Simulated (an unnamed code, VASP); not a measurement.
CuGe4 in VASP and in the unnamed code

File INCAR:

```
  ALGO = Normal
  DIPOL = 0.5 0.5 0.328
  EDIFF = 1E-6
  ENCUT = 520
  GGA = PE
  IDIPOL = 3
  ISIF = 2
  ISMEAR = 0
  IVDW = 12
  LASPH = True
  LCHARG = False
  LDIPOL = True
  LREAL = False
  LWAVE = False
  NBANDS = 42
  NELM = 100
  PREC = Accurate
  SIGMA = 0.1
```

File KPOINTS:

```
k-points
0
Gamma
  9 9 1
```

Contents of POSCAR:

```
CuGe4
1.0
    4.0303587907      0.0000000000      0.0000000000
   -2.0151793953      3.4903930991      0.0000000000
    0.0000000000      0.0000000000     21.5984135941
Ge Cu
4 1
Direct
    0.3333333333      0.6666666667      0.1851987871
    0.0000000000      0.0000000000      0.2232892486
    0.0000000000      0.0000000000      0.3443139717
    0.6666666667      0.3333333333      0.3795840634
    1.5555555556      0.7777777778      0.5092232143
```

Input for the unnamed code:

```yaml
crystal:
  lattice:
    - [4.0303587933, 0.0, 0.0]
    - [-2.0151793967, 3.4903931014, 0.0]
    - [0.0, 0.0, 21.5984134729]
  atoms:
    - { symbol: Ge, position: [0.3333333333, 0.6666666667, 0.1851987881] }
    - { symbol: Ge, position: [0.0, 0.0, 0.2232892499] }
    - { symbol: Ge, position: [0.0, 0.0, 0.3443139757] }
    - { symbol: Ge, position: [0.6666666667, 0.3333333333, 0.3795840599] }
    - { symbol: Cu, position: [1.5555555556, 0.7777777778, 0.5092232115] }
basis:
  ecutwfc: 420
kpoints:
  mp_grid: { grid: [9, 9, 1] }
hamiltonian:
  xc: pbe
  pseudopotentials: { kind: paw, paw: { folder: soft_1 } }
  dispersion: d3bj
scf:
  occupations: { method: gaussian, width: 0.1 }
output:
  forces: true
  eigenvalues: true
efield:
  axis: 3
  dipole_correction: true
  ramp_width: 0.04
```

Alike in both runs: task single point; functional PBE; dispersion D3(BJ); k mesh 9 × 9 × 1; occupations gaussian, width 0.1 eV; no spin polarisation.

|  | VASP | unnamed code |
| --- | --- | --- |
| version | VASP 6.6.1 | unnamed code |
| potentials or method | VASP PAW PBE potentials, release 64 (Ge_d, Cu) | scalar-relativistic, plane waves, PAW |
| plane-wave cutoff (eV) | 520 | 420 |
| valence electrons in the cell | 67 | 75 |

```tsv
	VASP	unnamed code	unnamed code less VASP
gap on the k mesh at the Fermi level (eV)	none	none	-
rms of the force components (eV/Å)	0.298	0.299	+0.0007
```

Atom by atom the forces differ by 0.001 eV/Å (rms over components). A gap of «none» marks a metal or a gap that the smearing closes. VASP's potentials hold 67 valence electrons a cell and the unnamed code's 75, so a difference there can come from the potentials and not from the codes.

Cost of the runs:

|  | VASP | unnamed code |
| --- | --- | --- |
| wall time | not given | 35 s |
| run on | 1 core | 1 thread |
| processor | AMD EPYC 7R13 (Zen 3) | Arm Neoverse V2 |
| launch command | `mpirun -np 1 vasp_std > vasp.out` | `dft run input.yaml --threads 1 --pin off --max-ram 3072MiB --backend cpu --events-out ev --progress --plain --runs-dir out` |

Each run was timed once on a host shared with other jobs, which can slow it. A time includes anything else that the run computed. The unnamed code was a development build.
